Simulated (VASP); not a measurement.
Here is a VASP 6.6.1 calculation.

POSCAR

```
InP
1.0
    0.0000000000      2.5453646134      2.5453646134
    2.5453646134      0.0000000000      2.5453646134
    2.5453646134      2.5453646134      0.0000000000
In P
1 1
Direct
    0.0000000000      0.0000000000      0.0000000000
    0.2500000000      0.2500000000      0.2500000000
```

Contents of INCAR.step1:

```
SYSTEM = InP
ALGO = Normal ; EDIFF = 1E-5
ENCUT = 550 ; GGA = PE
GGA_COMPAT = .False. ; ISMEAR = -1
LASPH = .True. ; LCHARG = .False.
LREAL = .False. ; LWAVE = .True.
NBANDS = 16 ; NELM = 120
PREC = Accurate ; SIGMA = 0.08
```

File INCAR.step2:

```
SYSTEM = InP
ALGO = Normal ; EDIFF = 1E-6
ENCUT = 550 ; GGA_COMPAT = .False.
ISIF = 2 ; ISMEAR = -1
ISTART = 1 ; LASPH = .True.
LCHARG = .False. ; LMIXTAU = .True.
LREAL = .False. ; LWAVE = .False.
METAGGA = R2SCAN ; NBANDS = 16
NELM = 120 ; PREC = Accurate
SIGMA = 0.08
```

File KPOINTS:

```
k-points
0
Gamma
  12 12 12
  0 0 0
```

Potentials or basis: VASP PAW PBE potentials, release 64 (In_d, P).

The run is started by

```bash
$ cat potpaw_PBE.64/In_d/POTCAR potpaw_PBE.64/P/POTCAR > POTCAR
$ cp INCAR.step1 INCAR
$ mpirun -np 1 vasp_std > vasp.out
$ cp INCAR.step2 INCAR
$ mpirun -np 1 vasp_std > vasp.out
```

(1) Predict the pressure.

(2) Estimate the band gap on the k mesh.

## Answers

(1) 80.2 GPa.

(2) 0.98 eV (least direct gap 3.22 eV).

Caveat: the cell stands under pressure; the PAW data sets were made with another functional, which shifts forces and pressure a little; spin-orbit coupling is left out, which moves the levels of the heavy elements.

The r2SCAN single point behind this (2 atoms in its input) took 95 s on one MPI rank of Intel Xeon 8481C. The host was shared, so the time is rough.
